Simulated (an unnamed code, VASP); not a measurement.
## Two plane-wave programs on Ge3BiSb

The input INCAR:

```
SYSTEM = Ge3BiSb
PREC = Accurate
ENCUT = 520
EDIFF = 1E-6
ISMEAR = 0
SIGMA = 0.05
LREAL = .FALSE.
LASPH = .TRUE.
NELM = 80
ALGO = Normal
ISIF = 2
LWAVE = .FALSE.
LCHARG = .FALSE.
GGA = PE
NBANDS = 39
```

KPOINTS

```
regular mesh
0
G
  4 4 4
  0 0 0
```

Contents of POSCAR:

```
Ge3BiSb
1.0
    5.8600000000      0.0000000000      0.0000000000
    0.0000000000      5.8600000000      0.0000000000
    0.0000000000      0.0000000000      5.8600000000
Bi Sb Ge
1 1 3
Direct
    0.0000000000      0.0000000000      0.0000000000
    0.5000000000      0.5000000000      0.5000000000
    0.5000000000      0.5000000000      0.0000000000
    0.5000000000      0.0000000000      0.5000000000
    0.0000000000      0.5000000000      0.5000000000
```

Input for the unnamed code:

```yaml
crystal:
  lattice:
    - [5.86, 0.0, 0.0]
    - [0.0, 5.86, 0.0]
    - [0.0, 0.0, 5.86]
  atoms:
    - { symbol: Bi, position: [0.0, 0.0, 0.0] }
    - { symbol: Sb, position: [0.5, 0.5, 0.5] }
    - { symbol: Ge, position: [0.5, 0.5, 0.0] }
    - { symbol: Ge, position: [0.5, 0.0, 0.5] }
    - { symbol: Ge, position: [0.0, 0.5, 0.5] }
basis:
  ecutwfc: 420
kpoints:
  mp_grid: { grid: [4, 4, 4] }
hamiltonian:
  xc: pbe
scf:
  occupations: { method: gaussian, width: 0.05 }
output:
  forces: true
  stress: true
  eigenvalues: true
```

Alike in both runs: task single point; functional PBE; k mesh 4 × 4 × 4; occupations gaussian, width 0.05 eV; no spin polarisation.

```csv
,VASP,unnamed code
version,VASP 6.6.1,unnamed code
potentials or method,"VASP PAW PBE potentials, release 64 (Bi_d, Sb, Ge_d)","scalar-relativistic, plane waves, PAW"
plane-wave cutoff (eV),520,420
valence electrons in the cell,62,72
```

```tsv
	VASP	unnamed code	unnamed code less VASP
gap on the k mesh at the Fermi level (eV)	none	none	-
pressure (GPa)	-6.2	-6.2	+0.03
```

A gap of «none» marks a metal or a gap that the smearing closes. The functional is the same, so the differences come from potentials, cutoffs and numerics. VASP's potentials hold 62 valence electrons a cell and the unnamed code's 72, so a difference there can come from the potentials and not from the codes.

Neither program's run includes spin-orbit coupling.

How long it took:

|  | unnamed code | VASP |
| --- | --- | --- |
| wall time | 14 s | not given |
| run on | 1 thread | 1 core |
| processor | Arm Neoverse N1 | Intel Xeon 8259CL |
| launch command | `dft run input.yaml --threads 1 --pin off --max-ram 1228MiB --backend cpu --events-out ev --progress --plain --runs-dir out` | `mpirun -np 1 vasp_std > vasp.out` |

Each run was timed once on a shared host, so it is rough. A run may also have computed things that aren't shown. The unnamed code was a development build.
